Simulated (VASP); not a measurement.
# TiO2 (fluorite type) (Fm-3m) in VASP: notebook

The runs below take TiO2 (fluorite type) through single point, relaxation of cell and atoms, with PBE.

Program: VASP 6.6.1. These are calculated values, not measurements. Logs are shortened: lines on timing, memory, paths and dates and some standing lists are left out, and cuts for length are marked.

## Step 1: The cell of the first run

It takes space group Fm-3m (No. 225, cubic). Conventional cell: a = 4.505 Å, b = 4.505 Å, c = 4.505 Å, α = 90.00°, β = 90.00°, γ = 90.00°. Ti (site symmetry m-3m) has 8 O at 1.95 Å within 2.6 Å. Within 2.6 Å of O (site symmetry -43m) lie 4 Ti at 1.95 Å and 6 O at 2.25 Å.

## Step 2: Single point, PBE

The input, INCAR:

```
SYSTEM = TiO2
PREC = Accurate
ENCUT = 520
EDIFF = 1E-6
ISMEAR = -1
SIGMA = 0.1
LREAL = .False.
LASPH = .True.
NELM = 100
ALGO = Normal
ISIF = 2
LWAVE = .False.
LCHARG = .False.
GGA = PE
NBANDS = 19
```

The input, KPOINTS:

```
Automatic mesh
0
Gamma
  12 12 12
  0 0 0
```

The input, POSCAR:

```
TiO2
1.0
    0.0000000000      2.2523315585      2.2523315585
    2.2523315585      0.0000000000      2.2523315585
    2.2523315585      2.2523315585      0.0000000000
Ti O
1 2
Direct
    0.0000000000      0.0000000000      0.0000000000
    0.2500000000      0.2500000000      0.2500000000
    0.7500000000      0.7500000000      0.7500000000
```

Potentials or basis: VASP PAW PBE potentials, release 64 (Ti_sv, O).

Run with:

```sh
$ cat potpaw_PBE.64/Ti_sv/POTCAR potpaw_PBE.64/O/POTCAR > POTCAR
$ mpirun -np 1 vasp_std > vasp.out
```

OUTCAR:

```text
SYSTEM = TiO2
   PREC = Accurate
   ENCUT = 520
   EDIFF = 1E-6
   ISMEAR = -1
   LREAL = .False.
   LASPH = .True.
   NELM = 100
   ISIF = 2
   GGA = PE

 ion  position               nearest neighbor table
   1  0.000  0.000  0.000-   3 1.95   3 1.95   3 1.95   2 1.95   3 1.95   2 1.95   2 1.95   2 1.95

   2  0.250  0.250  0.250-   1 1.95   1 1.95   1 1.95   1 1.95
   3  0.750  0.750  0.750-   1 1.95   1 1.95   1 1.95   1 1.95

  LATTYP: Found a face centered cubic cell.
 ALAT       =     4.5046631170

  Lattice vectors:

 A1 = (   0.0000000000,   2.2523315585,   2.2523315585)
 A2 = (   2.2523315585,   0.0000000000,   2.2523315585)
 A3 = (   2.2523315585,   2.2523315585,   0.0000000000)

Analysis of symmetry for initial positions (statically):
=====================================================================
 Subroutine PRICEL returns:
 Original cell was already a primitive cell.

 Routine SETGRP: Setting up the symmetry group for a
 face centered cubic supercell.

 Subroutine GETGRP returns: Found 48 space group operations
 (whereof 48 operations were pure point group operations)
 out of a pool of 48 trial point group operations.

The static configuration has the point symmetry O_h .

Analysis of symmetry for dynamics (positions and initial velocities):
=====================================================================
 Subroutine PRICEL returns:
 Original cell was already a primitive cell.

 Routine SETGRP: Setting up the symmetry group for a
 face centered cubic supercell.

 Subroutine GETGRP returns: Found 48 space group operations
 (whereof 48 operations were pure point group operations)
 out of a pool of 48 trial point group operations.

The dynamic configuration has the point symmetry O_h .

 Subroutine INISYM returns: Found 48 space group operations
 (whereof 48 operations are pure point group operations),
 and found     1 'primitive' translations

----------------------------------------------------------------------------------------

                                     Primitive cell

  volume of cell :      22.8521

  direct lattice vectors                    reciprocal lattice vectors
     0.000000000  2.252331558  2.252331558    -0.221992183  0.221992183  0.221992183
     2.252331558  0.000000000  2.252331558     0.221992183 -0.221992183  0.221992183
     2.252331558  2.252331558  0.000000000     0.221992183  0.221992183 -0.221992183

  length of vectors
     3.185277837  3.185277837  3.185277837     0.384501740  0.384501740  0.384501740

  position of ions in fractional coordinates (direct lattice)
     0.000000000  0.000000000  0.000000000
     0.250000000  0.250000000  0.250000000
     0.750000000  0.750000000  0.750000000

  ion indices of the primitive-cell ions
   primitive index   ion index
                 1           1
                 2           2
                 3           3

----------------------------------------------------------------------------------------

 KPOINTS: Automatic mesh

Automatic generation of k-mesh.
 Grid dimensions read from file:
 generate k-points for:   12   12   12

 Generating k-lattice:

  Cartesian coordinates                     Fractional coordinates (reciprocal lattice)
    -0.018499349  0.018499349  0.018499349     0.083333333  0.000000000  0.000000000
     0.018499349 -0.018499349  0.018499349     0.000000000  0.083333333  0.000000000
     0.018499349  0.018499349 -0.018499349     0.000000000  0.000000000  0.083333333

  Length of vectors
     0.032041812  0.032041812  0.032041812

  Shift w.r.t. Gamma in fractional coordinates (k-lattice)
     0.000000000  0.000000000  0.000000000

 Subroutine IBZKPT returns following result:
 ===========================================

 Found     72 irreducible k-points:

 Following reciprocal coordinates:
            Coordinates               Weight
  0.000000  0.000000  0.000000      1.000000
  0.083333  0.000000  0.000000      8.000000
  0.166667  0.000000  0.000000      8.000000
  0.250000  0.000000  0.000000      8.000000
  0.333333  0.000000  0.000000      8.000000
  0.416667  0.000000  0.000000      8.000000
[... 16 lines left out ...]
  0.500000  0.166667  0.000000     24.000000
 -0.416667  0.166667  0.000000     24.000000
 [... further k-points ...]
   k-points           NKPTS =     72   k-points in BZ     NKDIM =     72   number of bands    NBANDS=     19
   number of dos      NEDOS =    301   number of ions     NIONS =      3
   total plane-waves  NPLWV =  13824
   dimension x,y,z NGX =    24 NGY =   24 NGZ =   24
   dimension x,y,z NGXF=    48 NGYF=   48 NGZF=   48
   ions per type =               1   2
   NGX,Y,Z   is equivalent  to a cutoff of  12.53, 12.53, 12.53 a.u.
   NGXF,Y,Z  is equivalent  to a cutoff of  25.05, 25.05, 25.05 a.u.
 SYSTEM =  TiO2
   PREC   = accura    normal or accurate (medium, high low for compatibility)
   ISTART =      0    job   : 0-new  1-cont  2-samecut
   ICHARG =      2    charge: 1-file 2-atom 10-const
   ISPIN  =      1    spin polarized calculation?
   LNONCOLLINEAR =      F non collinear calculations
   LSORBIT =      F    spin-orbit coupling
   LASPH  =      T    aspherical Exc in radial PAW
   ENCUT  =  520.0 eV  38.22 Ry    6.18 a.u.   5.92  5.92  5.92*2*pi/ulx,y,z
   NELM   =    100;   NELMIN=  2; NELMDL= -5     # of ELM steps
   EDIFF  = 0.1E-05   stopping-criterion for ELM
   LREAL  =      F    real-space projection
   EDIFFG = 0.1E-04   stopping-criterion for IOM
   NSW    =      0    number of steps for IOM
   IBRION =     -1    ionic relax: 0-MD 1-quasi-New 2-CG
   NFREE  =      0    steps in history (QN), initial steepest desc. (CG)
   ISIF   =      2    stress and relaxation
   ISYM   =      2    0-nonsym 1-usesym 2-fastsym
   POTIM  = 0.5000    time-step for ionic-motion
   TEBEG  =    0.0;   TEEND  =   0.0 temperature during run
   PSTRESS=    0.0 pullay stress
   NELECT =      24.0000    total number of electrons
   NUPDOWN=      -1.0000    fix difference up-down
   EMIN   =  10.00;   EMAX   =-10.00  energy-range for DOS
   EFERMI =   0.00;   METHOD = LEGACY
   ISMEAR =    -1;   SIGMA  =   0.10  broadening in eV -4-tet -1-fermi 0-gaus
   EFERMI_NEDOS =   21; number of points for ismear=-14 and -15
   IALGO  =     38    algorithm
   IMIX   =      4    mixing-type and parameters
     AMIX     =   0.40;   BMIX     =  1.00
     AMIX_MAG =   1.60;   BMIX_MAG =  1.00
  volume/ion in A,a.u.               =       7.62        51.40
  Fermi-wavevector in a.u.,A,eV,Ry     =   1.664062  3.144622 37.675940  2.769103
  Thomas-Fermi vector in A             =   2.750671
   LORBIT       =      0    0 simple, 1 ext, 2 COOP (PROOUT), +10 PAW based schemes
   GGA     = PE    functional components
   LHFCALC =     F    Hartree Fock is set to
   AEXX    =    0.0000 exact exchange contribution
   IVDW    =     0    specifies the selected vdW correction
   LEPSILON=     F    determine dielectric tensor
   LRPA    =     F    only Hartree local field effects (RPA)
 non-spin polarized calculation
  energy-cutoff  :      520.00
  volume of cell :       22.85
 maximum number of plane-waves:       636
   NGX = 11   NGY = 11   NGZ = 11

 number of electron      24.0000016 magnetization

 Free energy of the ion-electron system (eV)
  ---------------------------------------------------
  ext. energy  EPLUGINS =         0.00000000
  ---------------------------------------------------
  free energy    TOTEN  =       -24.86588964 eV

  energy without entropy =      -24.86583011  energy(sigma->0) =      -24.86585987

 E-fermi :  10.6288     XC(G=0): -13.3223

 val. band max:       10.0024152396   @ k =   0.5000   0.5000   0.0000
 cond. band min:      11.2423539233   @ k =   0.0000   0.0000   0.0000
 fundamental gap:      1.2399386837
 Fermi energy:        10.6287985604

 k-point     1 :       0.0000    0.0000    0.0000
  band No.  band energies     occupation
      1     -47.4053      2.00000
      2     -23.4856      2.00000
      3     -23.4856      2.00000
      4     -23.4856      2.00000
      5     -11.1712      2.00000
      6      -6.0934      2.00000
[... 11 lines left out ...]
     18      19.2242      0.00000
     19      25.5638      0.00000

 k-point     2 :       0.0833    0.0000    0.0000
  band No.  band energies     occupation
      1     -47.4012      2.00000
      2     -23.5281      2.00000
      3     -23.4902      2.00000
      4     -23.4902      2.00000
      5     -11.0483      2.00000
      6      -6.2599      2.00000
[... 11 lines left out ...]
     18      19.4454      0.00000
     19      25.6502      0.00000

 k-point     3 :       0.1667    0.0000    0.0000
  band No.  band energies     occupation
      1     -47.3899      2.00000
      2     -23.6417      2.00000
      3     -23.5028      2.00000
      4     -23.5028      2.00000
      5     -10.7084      2.00000
      6      -6.6713      2.00000
[... 11 lines left out ...]
     18      20.0655      0.00000
     19      25.8546      0.00000

 k-point     4 :       0.2500    0.0000    0.0000
  band No.  band energies     occupation
      1     -47.3744      2.00000
      2     -23.7916      2.00000
      3     -23.5198      2.00000
      4     -23.5198      2.00000
      5     -10.2331      2.00000
      6      -7.1550      2.00000
[... 407 lines left out ...]
     18      21.3525      0.00000
     19      27.3311      0.00000

 k-point    23 :       0.5000    0.1667    0.0000
  band No.  band energies     occupation
      1     -47.3382      2.00000
      2     -24.0176      2.00000
      3     -23.6496      2.00000
      4     -23.5795      2.00000
      5      -9.0114      2.00000
      6      -8.0144      2.00000
[... 11 lines left out ...]
     18      21.4143      0.00000
     19      27.9436      0.00000

 k-point    24 :      -0.4167    0.1667    0.0000
  band No.  band energies     occupation
      1     -47.3372      2.00000
      2     -24.0192      2.00000
      3     -23.6686      2.00000
      4     -23.5707      2.00000
      5      -8.9825      2.00000
      6      -8.0286      2.00000
[... 11 lines left out ...]
     18      21.4390      0.00000
     19      28.1139      0.00000

 [... further k-points ...]

------------------------ aborting loop because EDIFF is reached ----------------------------------------

  FORCE on cell =-STRESS in cart. coord.  units (eV):
  Direction    XX          YY          ZZ          XY          YZ          ZX
  --------------------------------------------------------------------------------------
  -------------------------------------------------------------------------------------
  Total       11.7537326     11.7537326     11.7537326      0.0000000      0.0000000      0.0000000
  in kB      824.0611240    824.0611240    824.0611240      0.0000000      0.0000000      0.0000000
  external PRESSURE =     824.0611240 kB  Pullay stress =       0.0000000 kB

 VOLUME and BASIS-vectors are now :
 -----------------------------------------------------------------------------
  energy-cutoff  :      520.00
  volume of cell :       22.85
      direct lattice vectors                 reciprocal lattice vectors
     0.000000000  2.252331558  2.252331558    -0.221992183  0.221992183  0.221992183
     2.252331558  0.000000000  2.252331558     0.221992183 -0.221992183  0.221992183
     2.252331558  2.252331558  0.000000000     0.221992183  0.221992183 -0.221992183

 POSITION                                       TOTAL-FORCE (eV/Angst)
 -----------------------------------------------------------------------------------
      0.00000      0.00000      0.00000        -0.000000     -0.000000     -0.000000
      1.12617      1.12617      1.12617         0.000000      0.000000     -0.000000
      3.37850      3.37850      3.37850        -0.000000     -0.000000      0.000000
 -----------------------------------------------------------------------------------
    total drift:                               -0.000000      0.000000      0.000000

  FREE ENERGIE OF THE ION-ELECTRON SYSTEM (eV)
  ---------------------------------------------------
  free  energy   TOTEN  =       -24.8658896415 eV

  energy  without entropy=      -24.8658301059  energy(sigma->0) =      -24.86585987
```

Wall time 12 s (1 thread of Intel Xeon 6975P-C (Granite Rapids), shared host); peak memory 0.15 GiB.

What came out:

- Free energy: -24.8659 eV
- Pressure: 82.4 GPa
- Band gap on the k mesh: 1.24 eV (least direct gap 2.25 eV)

Levels at points of the mesh, in eV from the valence-band top:
| k point | band 10 | band 11 | band 12 | band 13 | band 14 | band 15 |
| --- | --- | --- | --- | --- | --- | --- |
| (0.00, 0.00, 0.00) | -1.04 | -1.04 | -1.04 | 1.24 | 1.24 | 6.89 |
| (0.50, 0.00, 0.00) | -3.67 | -2.98 | -2.98 | 1.76 | 1.76 | 3.95 |
| (0.50, 0.50, 0.00) | -2.58 | -2.58 | 0.00 | 2.25 | 2.27 | 4.08 |

Caveat: the cell stands under pressure.

## Step 3: Relaxation of cell and atoms, PBE, target pressure 81 GPa, at which the enthalpy is minimised

The input, INCAR:

```
SYSTEM = TiO2
PREC = Accurate ; ENCUT = 600
EDIFF = 1E-7 ; ISMEAR = -1
SIGMA = 0.1 ; LREAL = .False.
LASPH = .True. ; NELM = 60
ALGO = Normal ; ISIF = 3
LWAVE = .False. ; LCHARG = .False.
GGA = PE ; IBRION = 2
NSW = 32 ; EDIFFG = -0.005
PSTRESS = 810.0
```

The input, KPOINTS:

```
regular mesh
0
Gamma
  12 12 12
  0 0 0
```

POSCAR is that of step 2.

Potentials or basis: VASP PAW PBE potentials, release 64 (Ti_sv, O).

Run with:

```sh
$ cat potpaw_PBE.64/Ti_sv/POTCAR potpaw_PBE.64/O/POTCAR > POTCAR
$ mpirun -np 1 vasp_std > vasp.out
```

Wall time 48 s (1 thread of Intel Xeon 6975P-C (Granite Rapids), shared host); peak memory 0.18 GiB.

The run converged. Its results:

```
Free energy                                                : -24.8934 eV
Relaxed volume                                             : 7.63 Å³/atom
Relaxed cell                                               : a = 3.187 Å, b = 3.187 Å, c = 3.187 Å, α = 60.00°, β = 60.00°, γ = 60.00°
Space group after relaxing (to 0.1 Å)                      : Fm-3m (No. 225)
Energy change on relaxing (the run minimises the enthalpy) : -7.3 meV/atom
Ionic steps                                                : 3
Pressure after relaxing                                    : 81.0 GPa
Band gap on the k mesh                                     : 1.24 eV (least direct gap 2.25 eV)
```

Step by step:
```csv
step,energy change (eV),largest force (eV/Å),pressure (GPa),volume (Å³)
1,0.0000,0.0000,82.06,22.85
2,-0.0831,0.0000,78.05,23.02
3,-0.0219,0.0000,81.00,22.90
```

Final structure:
```
Ti O
1.0
     0.00000    2.25375    2.25375
     2.25375    0.00000    2.25375
     2.25375    2.25375    0.00000
Ti O
1 2
Direct
  0.00000 0.00000 0.00000
  0.25000 0.25000 0.25000
  0.75000 0.75000 0.75000
```

Levels at points of the mesh, in eV from the valence-band top:
```tsv
k point	band 8	band 9	band 10	band 11	band 12	band 13	band 14	band 15	band 16
(0.00, 0.00, 0.00)	-7.46	-7.46	-1.04	-1.04	-1.04	1.24	1.24	6.87	6.87
(0.50, 0.00, 0.00)	-6.17	-4.00	-3.67	-2.98	-2.98	1.75	1.75	3.94	6.33
(0.50, 0.50, 0.00)	-5.42	-5.42	-2.58	-2.58	0.00	2.25	2.27	4.06	5.24
```

Caveat: the cell is relaxed towards a set pressure, so the run minimises the enthalpy, not the energy.

## Step 4: Relaxation of cell and atoms, PBE, target pressure 81 GPa, at which the enthalpy is minimised

This run uses another cell than the first one, of 8.52 Å³/atom.

The input, INCAR:

```
SYSTEM = TiO2
ALGO     = Normal         ! electronic algorithm
EDIFF    = 1E-7           ! SCF threshold, eV
EDIFFG   = -0.005         ! ionic threshold
ENCUT    = 600            ! plane-wave cutoff, eV
GGA      = PE             ! functional
IBRION   = 2              ! ionic algorithm
ISIF     = 3              ! what is computed and relaxed
ISMEAR   = -1             ! smearing method
LASPH    = .TRUE.         ! aspherical terms in the spheres
LCHARG   = .FALSE.        ! write CHGCAR
LREAL    = .FALSE.        ! projectors in reciprocal space
LWAVE    = .FALSE.        ! write WAVECAR
NELM     = 60             ! most SCF steps
NSW      = 60             ! ionic steps
PREC     = Accurate       ! precision mode
PSTRESS  = 810.0        
SIGMA    = 0.1            ! smearing width, eV
```

The input, KPOINTS:

```
k-points
0
G
  12 12 12
  0 0 0
```

The input, POSCAR:

```
TiO2
1.0
    0.0000000000      2.3380044788      2.3380044788
    2.3380044788      0.0000000000      2.3380044788
    2.3380044788      2.3380044788      0.0000000000
Ti O
1 2
Direct
    0.0000000000      0.0000000000      0.0000000000
    0.2500000000      0.2500000000      0.2500000000
    0.7500000000      0.7500000000      0.7500000000
```

Run with:

```sh
$ cat potpaw_PBE.64/Ti_sv/POTCAR potpaw_PBE.64/O/POTCAR > POTCAR
$ mpirun -np 1 vasp_std > vasp.out
```

Wall time 85 s (1 thread of Intel Xeon 6975P-C (Granite Rapids), shared host); peak memory 0.2 GiB.

The run converged. Its results:

```
Free energy                                                : -24.9024 eV
Relaxed volume                                             : 7.63 Å³/atom
Relaxed cell                                               : a = 3.187 Å, b = 3.187 Å, c = 3.187 Å, α = 60.00°, β = 60.00°, γ = 60.00°
Space group after relaxing (to 0.1 Å)                      : Fm-3m (No. 225)
Energy change on relaxing (the run minimises the enthalpy) : +297.7 meV/atom
Ionic steps                                                : 5
Pressure after relaxing                                    : 81.0 GPa
Band gap on the k mesh                                     : 1.24 eV (least direct gap 2.25 eV)
```

The path:
```
step  energy change (eV)  largest force (eV/Å)  pressure (GPa)  volume (Å³)
   1              0.0000                0.0000           30.52        25.56
   2              8.2682                0.0000          370.79        16.86
   3              0.7428                0.0000           73.66        23.20
   4              0.8552                0.0000           79.18        22.97
   5              0.8930                0.0000           81.00        22.89
```

Final structure:
```cif
data_structure
_symmetry_space_group_name_H-M 'P 1'
_symmetry_Int_Tables_number 1
_cell_length_a 3.1870
_cell_length_b 3.1870
_cell_length_c 3.1870
_cell_angle_alpha 60.000
_cell_angle_beta 60.000
_cell_angle_gamma 60.000
_cell_volume 22.89
loop_
_atom_site_label
_atom_site_type_symbol
_atom_site_fract_x
_atom_site_fract_y
_atom_site_fract_z
_atom_site_occupancy
Ti1 Ti 0.00000 0.00000 0.00000 1
O1 O 0.25000 0.25000 0.25000 1
O2 O 0.75000 0.75000 0.75000 1
```

Levels at points of the mesh, in eV from the valence-band top:
```
           k point  band 9  band 10  band 11  band 12  band 13  band 14  band 15  band 16
(0.00, 0.00, 0.00)   -7.46    -1.04    -1.04    -1.04     1.24     1.24     6.88     6.88
(0.50, 0.00, 0.00)   -4.00    -3.67    -2.98    -2.98     1.76     1.76     3.95     6.33
(0.50, 0.50, 0.00)   -5.42    -2.58    -2.58     0.00     2.25     2.27     4.07     5.24
```

Caveat: the cell is relaxed towards a set pressure, so the run minimises the enthalpy, not the energy.

## Step 5: Summary

```csv
task,cell,cutoff (eV),gap on the mesh (eV),pressure (GPa)
single point,"a = 3.185 Å, angles 60.0°, 3 atoms",520,1.24,82.4
relaxation of cell and atoms,"relaxed to 81 GPa from a = 3.185 Å, angles 60.0°, 3 atoms",600,1.24,81.0
relaxation of cell and atoms,"relaxed to 81 GPa from a = 3.306 Å, angles 60.0°, 3 atoms",600,1.24,81.0
```

Alike in all rows: level PBE; potentials or basis VASP PAW PBE potentials, release 64 (Ti_sv, O); no spin polarisation; k mesh 12 × 12 × 12; smearing fermi-dirac 0.1 eV.

Caveats: the cell is relaxed towards a set pressure, so the run minimises the enthalpy, not the energy (at least some runs); the cell stands under pressure (at least some runs).

Absolute energies hang on the potentials; compare differences alone.
